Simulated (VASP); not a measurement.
# Si2MoN4 in VASP: single point with PBE+D3(BJ)

Aim: the single point of Si2MoN4 with PBE+D3(BJ).

All numbers are computed with VASP 6.6.1; they aren't measurements. Logs are shortened: lines on timing, memory, paths and dates and some standing lists are left out, and cuts for length are marked.

## 1. The cell of the first run

The cell holds a slab with vacuum, 7 atoms: a = 2.816 Å, b = 2.816 Å, c = 28.498 Å, α = 90.00°, β = 90.00°, γ = 120.00°.

## 2. Single point, PBE+D3(BJ)

INCAR reads:

```
PREC = Accurate
ENCUT = 520
EDIFF = 1E-6
ISMEAR = 0
SIGMA = 0.04
LREAL = False
LASPH = True
NELM = 120
ALGO = Normal
ISIF = 2
LWAVE = False
LCHARG = True
LDIPOL = True
IDIPOL = 3
DIPOL = 0.5 0.5 0.644
GGA = PE
IVDW = 12
LELF = True
LVHAR = True
LVACPOTAV = True
NBANDS = 30
GGA_COMPAT = False
NELMDL = -8
```

KPOINTS reads:

```
Automatic mesh
0
Gamma
  15 15 1
```

POSCAR reads:

```
Si2MoN4
1.0
    2.8158630561     -0.0000000286      0.0000000000
   -1.4079315033      2.4386089545      0.0000000000
    0.0000000000      0.0000000000     28.4982888751
N Si Mo
4 2 1
Direct
    0.3333333333      0.6666666667      0.5194574266
    1.0000000000      0.0000000000      0.5993652959
    1.0000000000      0.0000000000      0.6882927674
    0.3333333333      0.6666666667      0.7683502679
    1.0000000000      0.0000000000      0.5385922483
    1.0000000000      0.0000000000      0.7491518950
    0.6666666667      0.3333333333      0.6438442118
```

Potentials or basis: VASP PAW PBE potentials, release 64 (N, Si, Mo_sv).

Started as:

```bash
> cat potpaw_PBE.64/N/POTCAR potpaw_PBE.64/Si/POTCAR potpaw_PBE.64/Mo_sv/POTCAR > POTCAR
> mpirun -np 1 vasp_std > vasp.out
```

OUTCAR:

```text
PREC = Accurate
   ENCUT = 520
   EDIFF = 1E-6
   ISMEAR = 0
   LREAL = False
   LASPH = True
   NELM = 120
   ISIF = 2
   GGA = PE
   IVDW = 12
   NELMDL = -8
 IVDW          = 12

 ion  position               nearest neighbor table
   1  0.333  0.667  0.519-   5 1.71   5 1.71   5 1.71
   2  0.000  0.000  0.599-   5 1.73   7 2.06   7 2.06   7 2.06
   3  0.000  0.000  0.688-   6 1.73   7 2.06   7 2.06   7 2.06
   4  0.333  0.667  0.768-   6 1.72   6 1.72   6 1.72
   5  0.000  0.000  0.539-   1 1.71   1 1.71   1 1.71   2 1.73
   6  0.000  0.000  0.749-   4 1.72   4 1.72   4 1.72   3 1.73
   7  0.667  0.333  0.644-   3 2.06   3 2.06   3 2.06   2 2.06   2 2.06   2 2.06

  LATTYP: Found a hexagonal cell.
 ALAT       =     2.8158630561
 C/A-ratio  =    10.1206231650

  Lattice vectors:

 A1 = (   2.8158630561,  -0.0000000286,   0.0000000000)
 A2 = (  -1.4079315033,   2.4386089545,   0.0000000000)
 A3 = (   0.0000000000,   0.0000000000,  28.4982888751)

Analysis of symmetry for initial positions (statically):
=====================================================================
 Subroutine PRICEL returns:
 Original cell was already a primitive cell.

 Routine SETGRP: Setting up the symmetry group for a
 hexagonal supercell.

 Subroutine GETGRP returns: Found  6 space group operations
 (whereof  6 operations were pure point group operations)
 out of a pool of 24 trial point group operations.

The static configuration has the point symmetry C_3v.

Analysis of symmetry for dynamics (positions and initial velocities):
=====================================================================
 Subroutine PRICEL returns:
 Original cell was already a primitive cell.

 Routine SETGRP: Setting up the symmetry group for a
 hexagonal supercell.

 Subroutine GETGRP returns: Found  6 space group operations
 (whereof  6 operations were pure point group operations)
 out of a pool of 24 trial point group operations.

The dynamic configuration has the point symmetry C_3v.

 Subroutine INISYM returns: Found  6 space group operations
 (whereof  6 operations are pure point group operations),
 and found     1 'primitive' translations

----------------------------------------------------------------------------------------

                                     Primitive cell

  volume of cell :     195.6917

  direct lattice vectors                    reciprocal lattice vectors
     2.815863056 -0.000000029  0.000000000     0.355130909  0.205034921  0.000000000
    -1.407931503  2.438608954  0.000000000     0.000000004  0.410069849  0.000000000
     0.000000000  0.000000000 28.498288875     0.000000000  0.000000000  0.035089826

  length of vectors
     2.815863056  2.815863056 28.498288875     0.410069849  0.410069849  0.035089826

  position of ions in fractional coordinates (direct lattice)
     0.333333333  0.666666667  0.519457427
     0.000000000  0.000000000  0.599365296
     0.000000000  0.000000000  0.688292767
     0.333333333  0.666666667  0.768350268
     0.000000000  0.000000000  0.538592248
     0.000000000  0.000000000  0.749151895
     0.666666667  0.333333333  0.643844212

  ion indices of the primitive-cell ions
   primitive index   ion index
                 1           1
                 2           2
                 3           3
                 4           4
                 5           5
                 6           6
                 7           7

----------------------------------------------------------------------------------------

 KPOINTS: Automatic mesh

Automatic generation of k-mesh.
 Grid dimensions read from file:
 generate k-points for:   15   15    1

 Generating k-lattice:

  Cartesian coordinates                     Fractional coordinates (reciprocal lattice)
     0.023675394  0.013668995  0.000000000     0.066666667 -0.000000000  0.000000000
     0.000000000  0.027337990  0.000000000     0.000000000  0.066666667  0.000000000
     0.000000000  0.000000000  0.035089826     0.000000000  0.000000000  1.000000000

  Length of vectors
     0.027337990  0.027337990  0.035089826

  Shift w.r.t. Gamma in fractional coordinates (k-lattice)
     0.000000000  0.000000000  0.000000000

 Subroutine IBZKPT returns following result:
 ===========================================

 Found     27 irreducible k-points:

 Following reciprocal coordinates:
            Coordinates               Weight
  0.000000  0.000000  0.000000      1.000000
  0.066667  0.000000  0.000000      6.000000
  0.133333  0.000000  0.000000      6.000000
  0.200000  0.000000  0.000000      6.000000
  0.266667  0.000000  0.000000      6.000000
  0.333333  0.000000  0.000000      6.000000
[... 16 lines left out ...]
  0.333333  0.200000  0.000000     12.000000
  0.400000  0.200000  0.000000      6.000000
 [... further k-points ...]
   k-points           NKPTS =     27   k-points in BZ     NKDIM =     27   number of bands    NBANDS=     30
   number of dos      NEDOS =    301   number of ions     NIONS =      7
   total plane-waves  NPLWV = 124416
   dimension x,y,z NGX =    24 NGY =   24 NGZ =  216
   dimension x,y,z NGXF=    48 NGYF=   48 NGZF=  432
   ions per type =               4   2   1
   NGX,Y,Z   is equivalent  to a cutoff of  14.17, 14.17, 12.60 a.u.
   NGXF,Y,Z  is equivalent  to a cutoff of  28.34, 28.34, 25.20 a.u.
 SYSTEM =  unknown system
   PREC   = accura    normal or accurate (medium, high low for compatibility)
   ISTART =      0    job   : 0-new  1-cont  2-samecut
   ICHARG =      2    charge: 1-file 2-atom 10-const
   ISPIN  =      1    spin polarized calculation?
   LNONCOLLINEAR =      F non collinear calculations
   LSORBIT =      F    spin-orbit coupling
   LASPH  =      T    aspherical Exc in radial PAW
   ENCUT  =  520.0 eV  38.22 Ry    6.18 a.u.   5.24  5.24 52.99*2*pi/ulx,y,z
   NELM   =    120;   NELMIN=  2; NELMDL= -8     # of ELM steps
   EDIFF  = 0.1E-05   stopping-criterion for ELM
   LREAL  =      F    real-space projection
   EDIFFG = 0.1E-04   stopping-criterion for IOM
   NSW    =      0    number of steps for IOM
   IBRION =     -1    ionic relax: 0-MD 1-quasi-New 2-CG
   NFREE  =      0    steps in history (QN), initial steepest desc. (CG)
   ISIF   =      2    stress and relaxation
   ISYM   =      2    0-nonsym 1-usesym 2-fastsym
   POTIM  = 0.5000    time-step for ionic-motion
   TEBEG  =    0.0;   TEEND  =   0.0 temperature during run
   PSTRESS=    0.0 pullay stress
   NELECT =      42.0000    total number of electrons
   NUPDOWN=      -1.0000    fix difference up-down
   EMIN   =  10.00;   EMAX   =-10.00  energy-range for DOS
   EFERMI =   0.00;   METHOD = LEGACY
   ISMEAR =     0;   SIGMA  =   0.04  broadening in eV -4-tet -1-fermi 0-gaus
   EFERMI_NEDOS =   21; number of points for ismear=-14 and -15
   IALGO  =     38    algorithm
   IMIX   =      4    mixing-type and parameters
     AMIX     =   0.40;   BMIX     =  1.00
     AMIX_MAG =   1.60;   BMIX_MAG =  1.00
  volume/ion in A,a.u.               =      27.96       188.66
  Fermi-wavevector in a.u.,A,eV,Ry     =   0.980168  1.852249 13.071511  0.960729
  Thomas-Fermi vector in A             =   2.111077
   LORBIT       =      0    0 simple, 1 ext, 2 COOP (PROOUT), +10 PAW based schemes
   GGA     = PE    functional components
   LHFCALC =     F    Hartree Fock is set to
   AEXX    =    0.0000 exact exchange contribution
   IVDW    =    12    specifies the selected vdW correction
   LEPSILON=     F    determine dielectric tensor
   LRPA    =     F    only Hartree local field effects (RPA)
 non-spin polarized calculation
 Gauss-broadening in eV      SIGMA  =   0.04
  energy-cutoff  :      520.00
  volume of cell :      195.69
 maximum number of plane-waves:      5305
 NGX is ok and might be reduce to    24
   NGX = 11   NGY = 11   NGZ =105

 dipolmoment           0.000000      0.000000      0.000003 electrons x Angstroem

 number of electron      42.0000000 magnetization

 dipolmoment           0.000000      0.000000     -0.000039 electrons x Angstroem

 Free energy of the ion-electron system (eV)
  ---------------------------------------------------
  ext. energy  EPLUGINS =         0.00000000
  ---------------------------------------------------
  free energy    TOTEN  =       -61.37890763 eV

  energy without entropy =      -61.37890763  energy(sigma->0) =      -61.37890763

 E-fermi :  -0.2722     XC(G=0):  -4.5084

 val. band max:       -0.6305366220   @ k =   0.0000   0.0000   0.0000
 cond. band min:       1.8595776825   @ k =   0.3333   0.3333   0.0000
 fundamental gap:      2.4901143045
 Fermi energy:        -0.2722242218

 k-point     1 :       0.0000    0.0000    0.0000
  band No.  band energies     occupation
      1     -61.6798      2.00000
      2     -35.8614      2.00000
      3     -35.2647      2.00000
      4     -35.2647      2.00000
      5     -19.6188      2.00000
      6     -19.5279      2.00000
[... 22 lines left out ...]
     29       5.2455      0.00000
     30       5.4231      0.00000

 k-point     2 :       0.0667    0.0000    0.0000
  band No.  band energies     occupation
      1     -61.6724      2.00000
      2     -35.8501      2.00000
      3     -35.3206      2.00000
      4     -35.2766      2.00000
      5     -19.5388      2.00000
      6     -19.4513      2.00000
[... 22 lines left out ...]
     29       5.4106      0.00000
     30       5.5635      0.00000

 k-point     3 :       0.1333    0.0000    0.0000
  band No.  band energies     occupation
      1     -61.6514      2.00000
      2     -35.8179      2.00000
      3     -35.4765      2.00000
      4     -35.3099      2.00000
      5     -19.3026      2.00000
      6     -19.2250      2.00000
[... 22 lines left out ...]
     29       5.7216      0.00000
     30       5.8943      0.00000

 k-point     4 :       0.2000    0.0000    0.0000
  band No.  band energies     occupation
      1     -61.6202      2.00000
      2     -35.7700      2.00000
      3     -35.7009      2.00000
      4     -35.3586      2.00000
      5     -18.9221      2.00000
      6     -18.8599      2.00000
[... 22 lines left out ...]
     29       5.7899      0.00000
     30       6.2599      0.00000

 k-point     5 :       0.2667    0.0000    0.0000
  band No.  band energies     occupation
      1     -61.5842      2.00000
      2     -35.9514      2.00000
      3     -35.7145      2.00000
      4     -35.4141      2.00000
      5     -18.4201      2.00000
      6     -18.3780      2.00000
[... 22 lines left out ...]
     29       6.3266      0.00000
     30       7.0058      0.00000
[... 526 lines left out ...]
     29       7.0364      0.00000
     30       8.1402      0.00000

 k-point    22 :       0.2667    0.2000    0.0000
  band No.  band energies     occupation
      1     -61.5153      2.00000
      2     -36.2426      2.00000
      3     -35.6994      2.00000
      4     -35.6082      2.00000
      5     -17.1755      2.00000
      6     -17.1677      2.00000
[... 22 lines left out ...]
     29       7.5972      0.00000
     30       8.6858      0.00000

 k-point    23 :       0.3333    0.2000    0.0000
  band No.  band energies     occupation
      1     -61.4978      2.00000
      2     -36.3116      2.00000
      3     -35.7736      2.00000
      4     -35.5810      2.00000
      5     -16.7289      2.00000
      6     -16.7085      2.00000
[... 22 lines left out ...]
     29       7.9397      0.00000
     30       8.5566      0.00000

 k-point    24 :       0.4000    0.2000    0.0000
  band No.  band energies     occupation
      1     -61.4916      2.00000
      2     -36.3350      2.00000
      3     -35.8007      2.00000
      4     -35.5714      2.00000
      5     -16.5335      2.00000
      6     -16.5128      2.00000
[... 22 lines left out ...]
     29       8.0574      0.00000
     30       8.4074      0.00000

 [... further k-points ...]

------------------------ aborting loop because EDIFF is reached ----------------------------------------

 Edisp (eV)   -1.94588

 E8    (eV) :    -0.7666

  FORCE on cell =-STRESS in cart. coord.  units (eV):
  Direction    XX          YY          ZZ          XY          YZ          ZX
  --------------------------------------------------------------------------------------
  -------------------------------------------------------------------------------------
  Total       9.03925     9.03925     0.14657    -0.00000     0.00000     0.00000
  in kB      74.00663    74.00663     1.20002    -0.00000     0.00000     0.00000
  external pressure =       49.74 kB  Pullay stress =        0.00 kB

 VOLUME and BASIS-vectors are now :
 -----------------------------------------------------------------------------
  energy-cutoff  :      520.00
  volume of cell :      195.69
      direct lattice vectors                 reciprocal lattice vectors
     2.815863056 -0.000000029  0.000000000     0.355130909  0.205034921  0.000000000
    -1.407931503  2.438608954  0.000000000     0.000000004  0.410069849  0.000000000
     0.000000000  0.000000000 28.498288875     0.000000000  0.000000000  0.035089826

 POSITION                                       TOTAL-FORCE (eV/Angst)
 -----------------------------------------------------------------------------------
      0.00000      1.62574     14.80365        -0.000000     -0.000000     -0.010251
      0.00000      0.00000     17.08089        -0.000000     -0.000000      0.048197
      0.00000      0.00000     19.61517        -0.000000     -0.000000      0.035845
      0.00000      1.62574     21.89667         0.000000      0.000000     -0.023682
      0.00000      0.00000     15.34896        -0.000000     -0.000000     -0.063747
      0.00000      0.00000     21.34955        -0.000000     -0.000000      0.031213
      1.40793      0.81287     18.34846         0.000000      0.000000     -0.017575
 -----------------------------------------------------------------------------------
    total drift:                               -0.000000      0.000000      0.000004

  FREE ENERGIE OF THE ION-ELECTRON SYSTEM (eV)
  ---------------------------------------------------
  free  energy   TOTEN  =       -63.3247899288 eV

  energy  without entropy=      -63.3247899288  energy(sigma->0) =      -63.32478993

 vacuum level on the upper side and lower side of the slab         5.155         5.156
```

Run time: 3.9 min. Hardware: 1 thread of Intel Xeon 8481C, shared host; peak memory 0.43 GiB.

Results:

```
Free energy                : -63.3248 eV
Largest force              : 0.064 eV/Å
Band gap on the k mesh     : 2.49 eV (least direct gap 2.52 eV)
Dispersion energy per atom : -0.278 eV
```

Forces on the atoms (eV/Å):
```
N    0.000  0.000 -0.010
N    0.000  0.000  0.048
N    0.000  0.000  0.036
N    0.000  0.000 -0.024
Si   0.000  0.000 -0.064
Si   0.000  0.000  0.031
Mo   0.000  0.000 -0.018
```

Levels at points of the mesh, in eV from the valence-band top:
```tsv
k point	band 18	band 19	band 20	band 21	band 22	band 23	band 24	band 25
(0.00, 0.00, 0.00)	-2.30	-2.15	-2.15	0.00	3.12	3.12	3.66	3.66
```
